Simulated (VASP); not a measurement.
# Zr3W in VASP: further runs

Runs on Zr3W. Level: PBE. Tasks: single point.

Everything below comes from runs of VASP 6.6.1. Logs are shortened: lines on timing, memory, paths and dates and some standing lists are left out, and cuts for length are marked.

## 1. The cell of the first run

It takes space group P6_3/mmc (No. 194, hexagonal). The conventional cell has a = 6.283 Å, b = 6.283 Å, c = 4.959 Å, α = 90.00°, β = 90.00°, γ = 120.00°. Zr (site symmetry mm2) has 8 Zr at 3.00 to 3.28 Å and 4 W at 3.02 to 3.14 Å within 4.0 Å. W (site symmetry -6m2) has 12 Zr at 3.02 to 3.14 Å within 4.0 Å.

The cell was generated, and may not be a known phase.

## 2. Single point, PBE

INCAR reads:

```
PREC = Accurate
ENCUT = 500
EDIFF = 1E-6
ISMEAR = 0
SIGMA = 0.2
LREAL = F
LASPH = T
NELM = 120
ALGO = Normal
ISIF = 2
LWAVE = F
LCHARG = F
GGA = PE
NBANDS = 60
GGA_COMPAT = F
```

KPOINTS reads:

```
Automatic mesh
0
Gamma
  3 3 4
```

POSCAR reads:

```
Zr3W
1.0
    6.2833220525      0.0000000000      0.0000000000
   -3.1416610262      5.4415165176      0.0000000000
    0.0000000000      0.0000000000      4.9589514964
Zr W
6 2
Direct
    0.8258441067      0.1741558933      0.2500000000
    0.3483117866      0.1741558933      0.2500000000
    0.8258441067      0.6516882134      0.2500000000
    0.6516882134      0.8258441067      0.7500000000
    0.1741558933      0.3483117866      0.7500000000
    0.1741558933      0.8258441067      0.7500000000
    0.3333333333      0.6666666667      0.2500000000
    0.6666666667      0.3333333333      0.7500000000
```

Potentials or basis: VASP PAW PBE potentials, release 64 (Zr_sv, W_sv).

On the command line:

```console
$ cat potpaw_PBE.64/Zr_sv/POTCAR potpaw_PBE.64/W_sv/POTCAR > POTCAR
$ mpirun -np 1 vasp_std > vasp.out
```

OUTCAR:

```text
PREC = Accurate
   ENCUT = 500
   EDIFF = 1E-6
   ISMEAR = 0
   LREAL = F
   LASPH = T
   NELM = 120
   ISIF = 2
   GGA = PE

 ion  position               nearest neighbor table
   1  0.826  0.174  0.250-   3 3.00   2 3.00   8 3.02   8 3.02   4 3.12   4 3.12   5 3.12   5 3.12
                             7 3.14   7 3.14   3 3.28   2 3.28
   2  0.348  0.174  0.250-   1 3.00   3 3.00   8 3.02   8 3.02   5 3.12   5 3.12   6 3.12   6 3.12
                             7 3.14   7 3.14   1 3.28   3 3.28
   3  0.826  0.652  0.250-   1 3.00   2 3.00   8 3.02   8 3.02   4 3.12   4 3.12   6 3.12   6 3.12
                             7 3.14   7 3.14   1 3.28   2 3.28
   4  0.652  0.826  0.750-   6 3.00   5 3.00   7 3.02   7 3.02   3 3.12   3 3.12   1 3.12   1 3.12
                             8 3.14   8 3.14   6 3.28   5 3.28
   5  0.174  0.348  0.750-   6 3.00   4 3.00   7 3.02   7 3.02   2 3.12   2 3.12   1 3.12   1 3.12
                             8 3.14   8 3.14   6 3.28   4 3.28
   6  0.174  0.826  0.750-   5 3.00   4 3.00   7 3.02   7 3.02   2 3.12   2 3.12   3 3.12   3 3.12
                             8 3.14   8 3.14   5 3.28   4 3.28
   7  0.333  0.667  0.250-   6 3.02   6 3.02   5 3.02   5 3.02   4 3.02   4 3.02   2 3.14   3 3.14
                             1 3.14   1 3.14   2 3.14   3 3.14
   8  0.667  0.333  0.750-   1 3.02   1 3.02   3 3.02   3 3.02   2 3.02   2 3.02   4 3.14   5 3.14
                             6 3.14   6 3.14   4 3.14   5 3.14

  LATTYP: Found a hexagonal cell.
 ALAT       =     6.2833220525
 C/A-ratio  =     0.7892244668

  Lattice vectors:

 A1 = (   6.2833220525,   0.0000000000,   0.0000000000)
 A2 = (  -3.1416610262,   5.4415165176,   0.0000000000)
 A3 = (   0.0000000000,   0.0000000000,   4.9589514964)

Analysis of symmetry for initial positions (statically):
=====================================================================
 Subroutine PRICEL returns:
 Original cell was already a primitive cell.

 Routine SETGRP: Setting up the symmetry group for a
 hexagonal supercell.

 Subroutine GETGRP returns: Found 24 space group operations
 (whereof 12 operations were pure point group operations)
 out of a pool of 24 trial point group operations.

The static configuration has the point symmetry D_3d.
 The point group associated with its full space group is D_6h.

Analysis of symmetry for dynamics (positions and initial velocities):
=====================================================================
 Subroutine PRICEL returns:
 Original cell was already a primitive cell.

 Routine SETGRP: Setting up the symmetry group for a
 hexagonal supercell.

 Subroutine GETGRP returns: Found 24 space group operations
 (whereof 12 operations were pure point group operations)
 out of a pool of 24 trial point group operations.

The dynamic configuration has the point symmetry D_3d.
 The point group associated with its full space group is D_6h.

 Subroutine INISYM returns: Found 24 space group operations
 (whereof 12 operations are pure point group operations),
 and found     1 'primitive' translations

----------------------------------------------------------------------------------------

                                     Primitive cell

  volume of cell :     169.5505

  direct lattice vectors                    reciprocal lattice vectors
     6.283322052  0.000000000  0.000000000     0.159151479  0.091886149  0.000000000
    -3.141661026  5.441516518  0.000000000     0.000000000  0.183772299  0.000000000
     0.000000000  0.000000000  4.958951496     0.000000000  0.000000000  0.201655532

  length of vectors
     6.283322052  6.283322052  4.958951496     0.183772299  0.183772299  0.201655532

  position of ions in fractional coordinates (direct lattice)
     0.825844107  0.174155893  0.250000000
     0.348311787  0.174155893  0.250000000
     0.825844107  0.651688213  0.250000000
     0.651688213  0.825844107  0.750000000
     0.174155893  0.348311787  0.750000000
     0.174155893  0.825844107  0.750000000
     0.333333333  0.666666667  0.250000000
     0.666666667  0.333333333  0.750000000

  ion indices of the primitive-cell ions
   primitive index   ion index
                 1           1
                 2           2
                 3           3
                 4           4
                 5           5
                 6           6
                 7           7
                 8           8

----------------------------------------------------------------------------------------

 KPOINTS: Automatic mesh

Automatic generation of k-mesh.
 Grid dimensions read from file:
 generate k-points for:    3    3    4

 Generating k-lattice:

  Cartesian coordinates                     Fractional coordinates (reciprocal lattice)
     0.053050493  0.030628716  0.000000000     0.333333333  0.000000000  0.000000000
     0.000000000  0.061257433  0.000000000     0.000000000  0.333333333  0.000000000
     0.000000000  0.000000000  0.050413883     0.000000000  0.000000000  0.250000000

  Length of vectors
     0.061257433  0.061257433  0.050413883

  Shift w.r.t. Gamma in fractional coordinates (k-lattice)
     0.000000000  0.000000000  0.000000000

 Subroutine IBZKPT returns following result:
 ===========================================

 Found      9 irreducible k-points:

 Following reciprocal coordinates:
            Coordinates               Weight
  0.000000  0.000000  0.000000      1.000000
  0.333333  0.000000  0.000000      6.000000
  0.333333  0.333333  0.000000      2.000000
  0.000000  0.000000  0.250000      2.000000
  0.333333  0.000000  0.250000     12.000000
  0.333333  0.333333  0.250000      4.000000
  0.000000  0.000000  0.500000      1.000000
  0.333333  0.000000  0.500000      6.000000
  0.333333  0.333333  0.500000      2.000000
   k-points           NKPTS =      9   k-points in BZ     NKDIM =      9   number of bands    NBANDS=     60
   number of dos      NEDOS =    301   number of ions     NIONS =      8
   total plane-waves  NPLWV =  82944
   dimension x,y,z NGX =    48 NGY =   48 NGZ =   36
   dimension x,y,z NGXF=    96 NGYF=   96 NGZF=   72
   ions per type =               6   2
   NGX,Y,Z   is equivalent  to a cutoff of  12.70, 12.70, 12.07 a.u.
   NGXF,Y,Z  is equivalent  to a cutoff of  25.40, 25.40, 24.14 a.u.
 SYSTEM =  unknown system
   PREC   = accura    normal or accurate (medium, high low for compatibility)
   ISTART =      0    job   : 0-new  1-cont  2-samecut
   ICHARG =      2    charge: 1-file 2-atom 10-const
   ISPIN  =      1    spin polarized calculation?
   LNONCOLLINEAR =      F non collinear calculations
   LSORBIT =      F    spin-orbit coupling
   LASPH  =      T    aspherical Exc in radial PAW
   ENCUT  =  500.0 eV  36.75 Ry    6.06 a.u.  11.46 11.46  9.04*2*pi/ulx,y,z
   NELM   =    120;   NELMIN=  2; NELMDL= -5     # of ELM steps
   EDIFF  = 0.1E-05   stopping-criterion for ELM
   LREAL  =      F    real-space projection
   EDIFFG = 0.1E-04   stopping-criterion for IOM
   NSW    =      0    number of steps for IOM
   IBRION =     -1    ionic relax: 0-MD 1-quasi-New 2-CG
   NFREE  =      0    steps in history (QN), initial steepest desc. (CG)
   ISIF   =      2    stress and relaxation
   ISYM   =      2    0-nonsym 1-usesym 2-fastsym
   POTIM  = 0.5000    time-step for ionic-motion
   TEBEG  =    0.0;   TEEND  =   0.0 temperature during run
   PSTRESS=    0.0 pullay stress
   NELECT =     100.0000    total number of electrons
   NUPDOWN=      -1.0000    fix difference up-down
   EMIN   =  10.00;   EMAX   =-10.00  energy-range for DOS
   EFERMI =   0.00;   METHOD = LEGACY
   ISMEAR =     0;   SIGMA  =   0.20  broadening in eV -4-tet -1-fermi 0-gaus
   EFERMI_NEDOS =   21; number of points for ismear=-14 and -15
   IALGO  =     38    algorithm
   IMIX   =      4    mixing-type and parameters
     AMIX     =   0.40;   BMIX     =  1.00
     AMIX_MAG =   1.60;   BMIX_MAG =  1.00
  volume/ion in A,a.u.               =      21.19       143.02
  Fermi-wavevector in a.u.,A,eV,Ry     =   1.372909  2.594422 25.645341  1.884879
  Thomas-Fermi vector in A             =   2.498474
   LORBIT       =      0    0 simple, 1 ext, 2 COOP (PROOUT), +10 PAW based schemes
   GGA     = PE    functional components
   LHFCALC =     F    Hartree Fock is set to
   AEXX    =    0.0000 exact exchange contribution
   IVDW    =     0    specifies the selected vdW correction
   LEPSILON=     F    determine dielectric tensor
   LRPA    =     F    only Hartree local field effects (RPA)
 non-spin polarized calculation
 Gauss-broadening in eV      SIGMA  =   0.20
  energy-cutoff  :      500.00
  volume of cell :      169.55
 maximum number of plane-waves:      4375
 NGX is ok and might be reduce to    48
   NGX = 23   NGY = 23   NGZ = 19

 number of electron     100.0000002 magnetization

 Free energy of the ion-electron system (eV)
  ---------------------------------------------------
  ext. energy  EPLUGINS =         0.00000000
  ---------------------------------------------------
  free energy    TOTEN  =       -75.00642762 eV

  energy without entropy =      -74.79837576  energy(sigma->0) =      -74.90240169

 E-fermi :   9.4519     XC(G=0): -11.6331

 val. band max:        9.4375694231   @ k =   0.3333   0.0000   0.5000
 cond. band min:       9.5404289966   @ k =   0.3333   0.3333   0.2500
 fundamental gap:      0.1028595735
 Fermi energy:         9.4518826179

 k-point     1 :       0.0000    0.0000    0.0000
  band No.  band energies     occupation
      1     -64.1784      2.00000
      2     -64.1784      2.00000
      3     -39.2856      2.00000
      4     -39.1566      2.00000
      5     -39.1511      2.00000
      6     -39.1511      2.00000
[... 52 lines left out ...]
     59      10.7730      0.00000
     60      10.9435      0.00000

 k-point     2 :       0.3333    0.0000    0.0000
  band No.  band energies     occupation
      1     -64.1784      2.00000
      2     -64.1784      2.00000
      3     -39.2563      2.00000
      4     -39.1918      2.00000
      5     -39.1521      2.00000
      6     -39.1488      2.00000
[... 438 lines left out ...]
      4     -39.1961      2.00000
      5     -39.1468      2.00000
      6     -39.1468      2.00000
[... 52 lines left out ...]
     59      11.0189      0.00000
     60      11.0197      0.00000

------------------------ aborting loop because EDIFF is reached ----------------------------------------

  FORCE on cell =-STRESS in cart. coord.  units (eV):
  Direction    XX          YY          ZZ          XY          YZ          ZX
  --------------------------------------------------------------------------------------
  -------------------------------------------------------------------------------------
  Total       -0.4311888     -0.4311888     -0.2269210     -0.0000000      0.0000000     -0.0000000
  in kB       -4.0745431     -4.0745431     -2.1443027     -0.0000000      0.0000000     -0.0000000
  external PRESSURE =      -3.4311297 kB  Pullay stress =       0.0000000 kB

 VOLUME and BASIS-vectors are now :
 -----------------------------------------------------------------------------
  energy-cutoff  :      500.00
  volume of cell :      169.55
      direct lattice vectors                 reciprocal lattice vectors
     6.283322052  0.000000000  0.000000000     0.159151479  0.091886149  0.000000000
    -3.141661026  5.441516518  0.000000000     0.000000000  0.183772299  0.000000000
     0.000000000  0.000000000  4.958951496     0.000000000  0.000000000  0.201655532

 POSITION                                       TOTAL-FORCE (eV/Angst)
 -----------------------------------------------------------------------------------
      4.64191      0.94767      1.23974         0.035470     -0.020479      0.000000
      1.64142      0.94767      1.23974        -0.035470     -0.020479     -0.000000
      3.14166      3.54617      1.23974         0.000000      0.040958     -0.000000
      1.50024      4.49384      3.71921         0.035470      0.020479      0.000000
      0.00000      1.89534      3.71921        -0.000000     -0.040958     -0.000000
     -1.50024      4.49384      3.71921        -0.035470      0.020479     -0.000000
     -0.00000      3.62768      1.23974         0.000000      0.000000     -0.000000
      3.14166      1.81384      3.71921         0.000000      0.000000     -0.000000
 -----------------------------------------------------------------------------------
    total drift:                               -0.000001      0.000000     -0.000000

  FREE ENERGIE OF THE ION-ELECTRON SYSTEM (eV)
  ---------------------------------------------------
  free  energy   TOTEN  =       -75.0064276193 eV

  energy  without entropy=      -74.7983757622  energy(sigma->0) =      -74.90240169
```

Run time: 95 s. Hardware: 1 thread of Intel Xeon 8259CL, shared host; peak memory 0.31 GiB.

Results:

```yaml
Free_energy: -75.0064 eV
Pressure: -0.3 GPa
Largest_force: 0.041 eV/Å
Band_gap_on_the_k_mesh: zero (bands 50 and 51 overlap by 0.62 eV)
```

Forces on the atoms (eV/Å):
```
Zr   0.035 -0.020  0.000
Zr  -0.035 -0.020  0.000
Zr   0.000  0.041  0.000
Zr   0.035  0.020  0.000
Zr   0.000 -0.041  0.000
Zr  -0.035  0.020  0.000
W    0.000  0.000  0.000
W    0.000  0.000  0.000
```

Stress tensor (GPa, compression positive):
```
-0.41  0.00  0.00
 0.00 -0.41  0.00
 0.00  0.00 -0.21
```

Caveat: the k points lie up to 0.38 Å⁻¹ apart, too coarse for converged energies and pressures of a metal; spin-orbit coupling is left out, which moves the levels of the heavy elements.

## 3. Single point, PBE

INCAR reads:

```
SYSTEM = Zr3W
PREC = Accurate
ENCUT = 500
EDIFF = 1E-6
ISMEAR = 0
SIGMA = 0.2
LREAL = .FALSE.
LASPH = .TRUE.
NELM = 120
ALGO = Normal
ISIF = 2
LWAVE = .FALSE.
LCHARG = .FALSE.
GGA = PE
NBANDS = 60
GGA_COMPAT = .FALSE.
```

KPOINTS reads:

```
Automatic mesh
0
G
  3 3 4
  0 0 0
```

POSCAR reads:

```
Zr3W
1.0
    6.3006994446     -0.0000000029      0.0000000000
   -3.1503497198      5.4565657821      0.0000000000
    0.0000000000      0.0000000000      4.9258386548
Zr W
6 2
Direct
    0.1742497909      0.8257502091      0.5608561480
    0.1742497909      0.3484995818      0.5608561480
    0.6515004182      0.8257502091      0.5608561480
    0.8257502091      0.1742497909      0.0608561480
    0.8257502091      0.6515004182      0.0608561480
    0.3484995818      0.1742497909      0.0608561480
    0.3333333333      0.6666666667      0.0618103361
    0.6666666667      0.3333333333      0.5618103361
```

Potentials or basis: VASP PAW PBE potentials, release 64 (Zr_sv, W_sv).

On the command line:

```console
$ cat potpaw_PBE.64/Zr_sv/POTCAR potpaw_PBE.64/W_sv/POTCAR > POTCAR
$ mpirun -np 1 vasp_std > vasp.out
```

Wall time 2.1 min (1 thread of Intel Xeon 8481C, shared host); peak memory 0.31 GiB.

It converged, with:

- Free energy: -75.0031 eV
- Pressure: -0.1 GPa
- Largest force: 0.027 eV/Å
- Band gap on the k mesh: zero (bands 50 and 51 overlap by 0.61 eV)

Forces in eV/Å, atoms in the order of the input:
```
Zr  -0.020  0.012  0.009
Zr   0.000 -0.023  0.009
Zr   0.020  0.012  0.009
Zr   0.020 -0.012  0.009
Zr   0.000  0.023  0.009
Zr  -0.020 -0.012  0.009
W    0.000  0.000 -0.027
W    0.000  0.000 -0.027
```

Stress tensor (GPa, compression positive):
```
-0.31  0.00  0.00
 0.00 -0.31  0.00
 0.00  0.00  0.43
```

Levels at points of the mesh, in eV from the Fermi level:
| k point | band 47 | band 48 | band 49 | band 50 | band 51 | band 52 | band 53 | band 54 |
| --- | --- | --- | --- | --- | --- | --- | --- | --- |
| (0.00, 0.00, 0.00) | -0.31 | -0.31 | 0.33 | 0.33 | 0.39 | 0.55 | 0.85 | 0.85 |
| (0.00, 0.00, 0.50) | -0.06 | -0.06 | 0.28 | 0.28 | 0.28 | 0.28 | 1.56 | 1.56 |

Caveat: the k points lie up to 0.38 Å⁻¹ apart, too coarse for converged energies and pressures of a metal; spin-orbit coupling is left out, which moves the levels of the heavy elements.

The gap in the log of VASP goes by the Fermi energy; the results here count the filled bands.